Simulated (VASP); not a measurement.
YSb, 2 atoms in the cell. It takes space group I4/mmm (No. 139, tetragonal). The conventional cell has a = 4.158 Å, b = 4.158 Å, c = 6.345 Å, α = 90.00°, β = 90.00°, γ = 90.00°. Y (site symmetry 4/mmm) has 6 Sb at 2.94 to 3.17 Å within 3.9 Å. Within 3.9 Å of Sb (site symmetry 4/mmm) lie 6 Y at 2.94 to 3.17 Å.  This cell differs from its parent crystal: strain -0.050 along x and y, +0.025 along z.

- Program: VASP 6.6.1
- Task: single point
- Functional: r2SCAN
- Potentials or basis: VASP PAW PBE potentials, release 64 (Y_sv, Sb)
- Cutoff: 520 eV
- k mesh: 14 × 14 × 14
- Occupations: gaussian, width 0.15 eV
- Spin: no spin polarisation
- Dipole correction: no
- Further INCAR settings: ALGO = Normal; EDIFF = 1e-06; NBANDS = 15

Potentials or basis: VASP PAW PBE potentials, release 64 (Y_sv, Sb).

Command:

```sh
$ cat potpaw_PBE.64/Y_sv/POTCAR potpaw_PBE.64/Sb/POTCAR > POTCAR
$ cp INCAR.step1 INCAR
$ mpirun -np 1 vasp_std > vasp.out
$ cp INCAR.step2 INCAR
$ mpirun -np 1 vasp_std > vasp.out
```

Hardware: 1 thread of Intel(R) Xeon(R) Platinum 8375C CPU @ 2.90GHz (Ice Lake), on a shared host.

Problem. How long does it take, and how much memory?

Solution. It took 9.1 min on 1 thread of Intel(R) Xeon(R) Platinum 8375C CPU @ 2.90GHz (Ice Lake), with other jobs on the host, peak memory 0.39 GiB. Counts: k points 244.
